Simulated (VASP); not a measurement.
Input of a VASP 6.6.1 run:

File INCAR:

```
PREC = Accurate
ENCUT = 520
EDIFF = 1E-6
ISMEAR = -1
SIGMA = 0.01
LREAL = Auto
LASPH = True
NELM = 120
ALGO = Normal
ISIF = 2
LWAVE = False
LCHARG = False
GGA = PE
NBANDS = 82
GGA_COMPAT = False
```

KPOINTS

```
regular mesh
0
Gamma
  1 1 1
```

File POSCAR:

```
Mg16O15
1.0
   -4.2543812300      4.2543812300      4.2543812300
    4.2543812300     -4.2543812300      4.2543812300
    4.2543812300      4.2543812300     -4.2543812300
Mg O
16 15
Direct
    0.0002207023     -0.0037113014     -0.0037110009
    0.0002878113      0.2502593112      0.7501969245
    0.0002664654      0.5041913250      0.5040973163
    0.0002674510      0.7502519636      0.2501721411
    0.2503274569      0.0002339558      0.7501965153
    0.2543017222      0.2502897154      0.5042180975
    0.2544461098      0.5043865169      0.2502638730
    0.2503915881      0.7503052380      0.0001970667
    0.5003693047      0.0003089014      0.5002463868
    0.5003246921      0.2503226095      0.2502394948
    0.5003498392      0.5002220274      0.0002057247
    0.5003168878      0.7502223505      0.7501699967
    0.7464588042     -0.0036788411      0.2501319372
    0.7464285548      0.2502548008     -0.0037001705
    0.7503968087      0.5002788605      0.7502417977
    0.7503931909      0.7503601561      0.5002206123
    0.0004320186      0.0005866871      0.4999567341
    0.4996907565      0.4999515874      0.4999015967
    0.0003632114      0.4999610264      0.0005227346
    0.0002605286      0.7502826302      0.7502023310
    0.2499562929      0.0005342014      0.2501948486
    0.2499740697      0.2502684793      0.0004937953
    0.2498885381      0.4998576266      0.7494993103
    0.2499269321      0.7495394568      0.4997992596
    0.5007536135      0.0004702361      0.0003692515
    0.5003627995      0.2502303794      0.7502526217
    0.5004074207      0.7503253327      0.2502193721
    0.7505983737      0.0005375204      0.7507746271
    0.7506274273      0.2502451446      0.4999130319
    0.7506605249      0.4999915079      0.2502386252
    0.7505718668      0.7507573367      0.0004694856
```

Potentials or basis: VASP PAW PBE potentials, release 64 (Mg, O).

The run is started by

```console
$ cat potpaw_PBE.64/Mg/POTCAR potpaw_PBE.64/O/POTCAR > POTCAR
$ mpirun -np 1 vasp_gam > vasp.out
```

Q: Predict the pressure.

A: 1.1 GPa.

Q: Predict the band gap on the k mesh.

A: 3.58 eV.

Q: Estimate the largest force.

A: 0.022 eV/Å.

Forces on the atoms (eV/Å):
```
Mg  -0.019  0.003  0.009
Mg   0.000  0.004  0.003
Mg   0.017  0.004  0.002
Mg  -0.002  0.006  0.004
Mg   0.002 -0.001  0.000
Mg  -0.002  0.016  0.001
Mg  -0.002 -0.002  0.008
Mg   0.002 -0.002 -0.003
Mg  -0.001 -0.003 -0.001
Mg  -0.003 -0.001 -0.003
Mg   0.001 -0.003 -0.002
Mg   0.000 -0.003 -0.002
Mg   0.007  0.000 -0.020
Mg   0.001 -0.018  0.001
Mg  -0.001 -0.001  0.000
Mg   0.000  0.003 -0.002
O    0.000 -0.007 -0.005
O   -0.001  0.001  0.002
O    0.000 -0.003  0.000
O   -0.004  0.002 -0.001
O   -0.001  0.002  0.003
O   -0.001  0.003  0.002
O    0.003  0.006  0.005
O    0.004  0.003  0.005
O    0.000  0.008  0.003
O    0.000 -0.004  0.002
O   -0.001 -0.001 -0.002
O    0.000 -0.001 -0.003
O    0.000 -0.004 -0.001
O   -0.001 -0.004 -0.005
O    0.002 -0.003  0.000
```

Caveat: the k points lie up to 1.04 Å⁻¹ apart.

The PBE single point behind this (31 atoms in its input) needed 65 s of wall time on one MPI rank of Intel Xeon Platinum 8488C (Sapphire Rapids). The host was shared with other jobs, which can slow a run.
